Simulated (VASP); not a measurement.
TiRe, 2 atoms in the cell. The structure is cubic, space group Pm-3m (No. 221). Conventional cell: a = 2.974 Å, b = 2.974 Å, c = 2.974 Å, α = 90.00°, β = 90.00°, γ = 90.00°. Ti (site symmetry m-3m) has 8 Re at 2.58 Å and 6 Ti at 2.97 Å within 3.4 Å. Within 3.4 Å of Re (site symmetry m-3m) lie 8 Ti at 2.58 Å and 6 Re at 2.97 Å. 

```yaml
Program: VASP 6.6.1
Task: single point
Functional: r2SCAN
Potentials_or_basis: VASP PAW PBE potentials, release 64 (Ti_sv, Re)
Cutoff: 520 eV
k_mesh: 9 × 9 × 9
Occupations: fermi-dirac, width 0.15 eV
Spin: no spin polarisation
Dipole_correction: no
Further_INCAR_settings: ALGO = Normal; EDIFF = 1e-06; NBANDS = 16
```

Potentials or basis: VASP PAW PBE potentials, release 64 (Ti_sv, Re).

Command:

```sh
$ cat potpaw_PBE.64/Ti_sv/POTCAR potpaw_PBE.64/Re/POTCAR > POTCAR
$ cp INCAR.step1 INCAR
$ mpirun -np 1 vasp_std > vasp.out
$ cp INCAR.step2 INCAR
$ mpirun -np 1 vasp_std > vasp.out
```

Hardware: 1 thread of Intel(R) Xeon(R) 6975P-C (Granite Rapids) (shared host).

Problem. Estimate the wall time of this run.

Solution. Wall time 51 s on 1 thread of Intel(R) Xeon(R) 6975P-C (Granite Rapids), with other jobs on the host, peak memory 0.14 GiB. Counts: k points 35.
